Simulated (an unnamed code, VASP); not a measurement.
**One calculation of Hg, two programs**

```
CELL_PARAMETERS angstrom
5.56796 0.00000 0.00000
-2.78398 4.82200 0.00000
0.00000 0.00000 3.28502
ATOMIC_POSITIONS crystal
Hg 0.33333 0.66667 0.50000
Hg 0.00000 0.00000 0.00000
Hg 0.66667 0.33333 0.50000
```

Alike in both runs: functional PBE; k mesh 8 × 8 × 9; occupations fermi-dirac, width 0.05 eV; no spin polarisation.

The unnamed code relaxed the structure, and its values are those at the end. VASP's run is a single point on that final structure, the one shown.

|  | VASP | unnamed code |
| --- | --- | --- |
| version | VASP 6.6.1 | unnamed code |
| potentials or method | VASP PAW PBE potentials, release 64 (Hg), cutoff 520 eV | all-electron LAPW, scalar-relativistic |

The unnamed code gave:

* pressure (GPa): 0.0

Problem. Estimate VASP's values.

Solution. Pressure (GPa): 0.1.

The unnamed code ran all-electron here, and VASP with PAW potentials.

Neither program's run includes spin-orbit coupling.

Time and hardware:

|  | unnamed code | VASP |
| --- | --- | --- |
| wall time | 9.1 min | not given |
| run on | 1 thread | 1 core |
| processor | Arm Neoverse V1 | Intel Xeon Platinum 8259CL (Skylake/Cascade Lake) |
| launch command | `dft run input.yaml --threads 1 --pin off --max-ram 3072MiB --backend cpu --events-out ev --progress --plain --runs-dir out` | `mpirun -np 1 vasp_std > vasp.out` |

Each run was timed once on a host shared with other jobs, which can slow it. The unnamed code's time covers its whole relaxation, of 10 steps. The unnamed code was a development build.
